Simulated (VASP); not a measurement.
# BiSb in VASP: a series of runs

BiSb is run at these levels: PBE+D3(BJ); tasks: single point.

All numbers are computed with VASP 6.6.1; they aren't measurements. Logs are shortened: lines on timing, memory, paths and dates and some standing lists are left out, and cuts for length are marked.

### Step 1. The cell of the first run

The cell holds a slab with vacuum, 2 atoms: a = 4.270 Å, b = 4.270 Å, c = 28.000 Å, α = 90.00°, β = 90.00°, γ = 120.00°.

### Step 2. Single point, PBE+D3(BJ)

INCAR reads:

```
SYSTEM = BiSb
ALGO = Normal ; DIPOL = 0.5 0.5 0.500
EDIFF = 1E-6 ; ENCUT = 400
GGA = PE ; GGA_COMPAT = .False.
IDIPOL = 3 ; ISIF = 2
ISMEAR = 0 ; IVDW = 12
LASPH = .True. ; LCHARG = .False.
LDIPOL = .True. ; LREAL = .False.
LWAVE = .False. ; NBANDS = 17
NELM = 120 ; NELMDL = -8
PREC = Accurate ; SIGMA = 0.02
```

KPOINTS reads:

```
k-points
0
Gamma
  9 9 1
  0 0 0
```

POSCAR reads:

```
BiSb
1.0
    4.2700000000      0.0000000000      0.0000000000
   -2.1350000000      3.6979284742      0.0000000000
    0.0000000000      0.0000000000     28.0000000000
Sb Bi
1 1
Direct
    0.3333333333      0.6666666667      0.5260000000
    0.6666666667      0.3333333333      0.4740000000
```

Potentials or basis: VASP PAW PBE potentials, release 64 (Sb, Bi_d).

Command:

```console
cat potpaw_PBE.64/Sb/POTCAR potpaw_PBE.64/Bi_d/POTCAR > POTCAR
mpirun -np 1 vasp_std > vasp.out
```

OUTCAR:

```text
SYSTEM = BiSb
   EDIFF = 1E-6
   ENCUT = 400
   GGA = PE
   ISIF = 2
   ISMEAR = 0
   IVDW = 12
   LASPH = .True.
   LREAL = .False.
   NELM = 120
   NELMDL = -8
   PREC = Accurate
 IVDW          = 12

 ion  position               nearest neighbor table
   1  0.333  0.667  0.526-   2 2.86   2 2.86   2 2.86
   2  0.667  0.333  0.474-   1 2.86   1 2.86   1 2.86

  LATTYP: Found a hexagonal cell.
 ALAT       =     4.2700000000
 C/A-ratio  =     6.5573770492

  Lattice vectors:

 A1 = (   4.2700000000,   0.0000000000,   0.0000000000)
 A2 = (  -2.1350000000,   3.6979284742,   0.0000000000)
 A3 = (   0.0000000000,   0.0000000000,  28.0000000000)

Analysis of symmetry for initial positions (statically):
=====================================================================
 Subroutine PRICEL returns:
 Original cell was already a primitive cell.

 Routine SETGRP: Setting up the symmetry group for a
 hexagonal supercell.

 Subroutine GETGRP returns: Found  6 space group operations
 (whereof  6 operations were pure point group operations)
 out of a pool of 24 trial point group operations.

The static configuration has the point symmetry C_3v.

Analysis of symmetry for dynamics (positions and initial velocities):
=====================================================================
 Subroutine PRICEL returns:
 Original cell was already a primitive cell.

 Routine SETGRP: Setting up the symmetry group for a
 hexagonal supercell.

 Subroutine GETGRP returns: Found  6 space group operations
 (whereof  6 operations were pure point group operations)
 out of a pool of 24 trial point group operations.

The dynamic configuration has the point symmetry C_3v.

 Subroutine INISYM returns: Found  6 space group operations
 (whereof  6 operations are pure point group operations),
 and found     1 'primitive' translations

----------------------------------------------------------------------------------------

                                     Primitive cell

  volume of cell :     442.1243

  direct lattice vectors                    reciprocal lattice vectors
     4.270000000  0.000000000  0.000000000     0.234192037  0.135210836  0.000000000
    -2.135000000  3.697928474  0.000000000     0.000000000  0.270421672  0.000000000
     0.000000000  0.000000000 28.000000000     0.000000000  0.000000000  0.035714286

[... 66 lines left out ...]
   LSORBIT =      F    spin-orbit coupling
   LASPH  =      T    aspherical Exc in radial PAW
   ENCUT  =  400.0 eV  29.40 Ry    5.42 a.u.   6.96  6.96 45.66*2*pi/ulx,y,z
   NELM   =    120;   NELMIN=  2; NELMDL= -8     # of ELM steps
   EDIFF  = 0.1E-05   stopping-criterion for ELM
   LREAL  =      F    real-space projection
[... 7 lines left out ...]
   TEBEG  =    0.0;   TEEND  =   0.0 temperature during run
   PSTRESS=    0.0 pullay stress
   NELECT =      20.0000    total number of electrons
   NUPDOWN=      -1.0000    fix difference up-down
   EMIN   =  10.00;   EMAX   =-10.00  energy-range for DOS
   EFERMI =   0.00;   METHOD = LEGACY
   ISMEAR =     0;   SIGMA  =   0.02  broadening in eV -4-tet -1-fermi 0-gaus
   EFERMI_NEDOS =   21; number of points for ismear=-14 and -15
   IALGO  =     38    algorithm
   IMIX   =      4    mixing-type and parameters
     AMIX     =   0.40;   BMIX     =  1.00
     AMIX_MAG =   1.60;   BMIX_MAG =  1.00
  volume/ion in A,a.u.               =     221.06      1491.80
  Fermi-wavevector in a.u.,A,eV,Ry     =   0.583315  1.102306  4.629474  0.340257
  Thomas-Fermi vector in A             =   1.628567
   LORBIT       =      0    0 simple, 1 ext, 2 COOP (PROOUT), +10 PAW based schemes
   GGA     = PE    functional components
   LHFCALC =     F    Hartree Fock is set to
   AEXX    =    0.0000 exact exchange contribution
   IVDW    =    12    specifies the selected vdW correction
   LEPSILON=     F    determine dielectric tensor
   LRPA    =     F    only Hartree local field effects (RPA)
 non-spin polarized calculation
 Gauss-broadening in eV      SIGMA  =   0.02
  energy-cutoff  :      400.00
  volume of cell :      442.12
 maximum number of plane-waves:      8077
 NGX is ok and might be reduce to    28
   NGX = 13   NGY = 13   NGZ = 91

 dipolmoment           0.000000      0.000000     -0.000002 electrons x Angstroem

 number of electron      19.9999992 magnetization

 dipolmoment           0.000000      0.000000      0.054495 electrons x Angstroem

 Free energy of the ion-electron system (eV)
  ---------------------------------------------------
  ext. energy  EPLUGINS =         0.00000000
  ---------------------------------------------------
  free energy    TOTEN  =        -7.61222490 eV

  energy without entropy =       -7.61222490  energy(sigma->0) =       -7.61222490

 E-fermi :  -3.0193     XC(G=0):  -1.9051

 val. band max:       -3.1753072512   @ k =   0.1111   0.0000   0.0000
 cond. band min:      -2.6771788574   @ k =   0.0000   0.0000   0.0000
 fundamental gap:      0.4981283938
 Fermi energy:        -3.0193007421

 k-point     1 :       0.0000    0.0000    0.0000
  band No.  band energies     occupation
      1     -25.5391      2.00000
      2     -25.5391      2.00000
      3     -25.4765      2.00000
      4     -25.4765      2.00000
      5     -25.4612      2.00000
      6     -15.4426      2.00000
[... 217 lines left out ...]
      4     -25.4821      2.00000
      5     -25.4473      2.00000
      6     -13.5516      2.00000
[... 9 lines left out ...]
     16       3.6095      0.00000
     17       4.1904      0.00000

------------------------ aborting loop because EDIFF is reached ----------------------------------------

 vacuum level on the upper side and lower side of the slab       (xc-potential included)         0.299        -0.312

 Edisp (eV)   -0.44502

 E8    (eV) :    -0.2284

  FORCE on cell =-STRESS in cart. coord.  units (eV):
  Direction    XX          YY          ZZ          XY          YZ          ZX
  --------------------------------------------------------------------------------------
  -------------------------------------------------------------------------------------
  Total       1.00934     1.00934     2.66261     0.00000    -0.00000     0.00000
  in kB       3.65766     3.65766     9.64883     0.00000    -0.00000     0.00000
  external pressure =        5.65 kB  Pullay stress =        0.00 kB

 VOLUME and BASIS-vectors are now :
 -----------------------------------------------------------------------------
  energy-cutoff  :      400.00
  volume of cell :      442.12
      direct lattice vectors                 reciprocal lattice vectors
     4.270000000  0.000000000  0.000000000     0.234192037  0.135210836  0.000000000
    -2.135000000  3.697928474  0.000000000     0.000000000  0.270421672  0.000000000
     0.000000000  0.000000000 28.000000000     0.000000000  0.000000000  0.035714286

 POSITION                                       TOTAL-FORCE (eV/Angst)
 -----------------------------------------------------------------------------------
     -0.00000      2.46529     14.72800         0.000000     -0.000000      1.847901
      2.13500      1.23264     13.27200         0.000000      0.000000     -1.847901
 -----------------------------------------------------------------------------------
    total drift:                               -0.000001      0.000001      0.000246

  FREE ENERGIE OF THE ION-ELECTRON SYSTEM (eV)
  ---------------------------------------------------
  free  energy   TOTEN  =        -8.0572470929 eV

  energy  without entropy=       -8.0572470929  energy(sigma->0) =       -8.05724709

 vacuum level on the upper side and lower side of the slab         1.952         1.327
```

stdout:

```text
POSCAR found type information on POSCAR SbBi
 POSCAR found :  2 types and       2 ions
 scaLAPACK will be used
 LDA part: xc-table for (Slater+PW92), standard interpolation
 POSCAR, INCAR and KPOINTS ok, starting setup
 FFT: planning ... GRIDC
 FFT: planning ... GRID_SOFT
 FFT: planning ... GRID
 WAVECAR not read
 entering main loop
```

Run time: 3.2 min. Hardware: 1 thread of Intel Xeon (Emerald Rapids), shared host; peak memory 0.38 GiB.

Results:

* Free energy: -8.0572 eV
* Largest force: 1.848 eV/Å
* Band gap on the k mesh: 0.50 eV (least direct gap 0.51 eV)
* Dispersion energy per atom: -0.223 eV

Forces in eV/Å, atoms in the order of the input:
```
Sb   0.000  0.000  1.848
Bi   0.000  0.000 -1.848
```

Caveat: spin-orbit coupling is left out, which moves the levels of the heavy elements.

### Step 3. Single point, PBE+D3(BJ)

This run uses another cell than the first one.

INCAR reads:

```
  PREC = Accurate
  ENCUT = 400
  EDIFF = 1E-6
  ISMEAR = 0
  SIGMA = 0.02
  LREAL = False
  LASPH = True
  NELM = 120
  ALGO = Normal
  ISIF = 2
  LWAVE = False
  LCHARG = False
  LDIPOL = True
  IDIPOL = 3
  DIPOL = 0.5 0.5 0.500
  GGA = PE
  IVDW = 12
  NBANDS = 17
  GGA_COMPAT = False
  NELMDL = -8
```

KPOINTS reads:

```
regular mesh
0
Gamma
  9 9 1
```

POSCAR reads:

```
BiSb
1.0
    3.9480000000      0.0000000000      0.0000000000
   -1.9740000000      3.4190682941      0.0000000000
    0.0000000000      0.0000000000     28.0000000000
Sb Bi
1 1
Direct
    0.3333333333      0.6666666667      0.5390000000
    0.6666666667      0.3333333333      0.4610000000
```

Potentials or basis: VASP PAW PBE potentials, release 64 (Sb, Bi_d).

Command:

```console
cat potpaw_PBE.64/Sb/POTCAR potpaw_PBE.64/Bi_d/POTCAR > POTCAR
mpirun -np 1 vasp_std > vasp.out
```

Wall time 2.1 min (1 thread of Intel Xeon 8481C, shared host); peak memory 0.4 GiB.

The run converged. Its results:

* Free energy: -7.7505 eV
* Largest force: 1.951 eV/Å
* Band gap on the k mesh: zero (bands 10 and 11 overlap by 1.30 eV)
* Dispersion energy per atom: -0.250 eV

Forces in eV/Å, atoms in the order of the input:
```
Sb   0.000  0.000 -1.951
Bi   0.000  0.000  1.951
```

Levels at points of the mesh, in eV from the Fermi level:
| k point | band 6 | band 7 | band 8 | band 9 | band 10 | band 11 | band 12 | band 13 | band 14 | band 15 |
| --- | --- | --- | --- | --- | --- | --- | --- | --- | --- | --- |
| (0.00, 0.00, 0.00) | -12.31 | -8.88 | -2.52 | 0.90 | 0.90 | 1.05 | 2.69 | 2.69 | 3.16 | 3.54 |

Caveat: spin-orbit coupling is left out, which moves the levels of the heavy elements.

### Step 4. Single point, PBE+D3(BJ)

This run uses another cell than the first one.

INCAR reads:

```
ALGO = Normal
DIPOL = 0.5 0.5 0.500
EDIFF = 1E-6
ENCUT = 400
GGA = PE
GGA_COMPAT = False
IDIPOL = 3
ISIF = 2
ISMEAR = 0
IVDW = 12
LASPH = True
LCHARG = False
LDIPOL = True
LREAL = False
LWAVE = False
NBANDS = 17
NELM = 120
NELMDL = -8
PREC = Accurate
SIGMA = 0.02
```

KPOINTS reads:

```
k-points
0
Gamma
  9 9 1
```

POSCAR reads:

```
BiSb
1.0
    3.9480000000      0.0000000000      0.0000000000
   -1.9740000000      3.4190682941      0.0000000000
    0.0000000000      0.0000000000     28.0000000000
Sb Bi
1 1
Direct
    0.3333333333      0.6666666667      0.5130000000
    0.6666666667      0.3333333333      0.4870000000
```

Command:

```console
cat potpaw_PBE.64/Sb/POTCAR potpaw_PBE.64/Bi_d/POTCAR > POTCAR
mpirun -np 1 vasp_std > vasp.out
```

Run time: 2.5 min. Hardware: 1 thread of Intel Xeon (Emerald Rapids), shared host; peak memory 0.42 GiB.

The run converged. Its results:

| Property | Result |
| --- | --- |
| Free energy | -2.1899 eV |
| Largest force | 8.336 eV/Å |
| Band gap on the k mesh | zero (bands 10 and 11 overlap by 0.94 eV) |
| Dispersion energy per atom | -0.271 eV |

Forces on the atoms (eV/Å):
```
Sb   0.000  0.000  8.336
Bi   0.000  0.000 -8.336
```

Levels at points of the mesh, in eV from the Fermi level:
```
           k point  band 8  band 9  band 10  band 11  band 12  band 13
(0.00, 0.00, 0.00)   -2.78   -2.78    -1.36     0.49     1.90     1.90
```

Caveat: spin-orbit coupling is left out, which moves the levels of the heavy elements.

### Step 5. Overview

| cell | gap on the mesh (eV) | largest force (eV/Å) |
| --- | --- | --- |
| a = 4.270, b = 4.270, c = 28.000 Å, angles 90.0, 90.0, 120.0°, 2 atoms, atomic positions A | 0.50 | 1.85 |
| a = 3.948, b = 3.948, c = 28.000 Å, angles 90.0, 90.0, 120.0°, 2 atoms, atomic positions B | none | 1.95 |
| a = 3.948, b = 3.948, c = 28.000 Å, angles 90.0, 90.0, 120.0°, 2 atoms, atomic positions C | none | 8.34 |

Alike in all rows: task single point; level PBE+D3(BJ); potentials or basis VASP PAW PBE potentials, release 64 (Sb, Bi_d); no spin polarisation; k mesh 9 × 9 × 1; cutoff (eV) 400; smearing gaussian 0.02 eV.

Caveats: spin-orbit coupling is left out, which moves the levels of the heavy elements.

Absolute energies hang on the potentials; compare differences alone.

The gap in the log of VASP goes by the Fermi energy; the results here count the filled bands.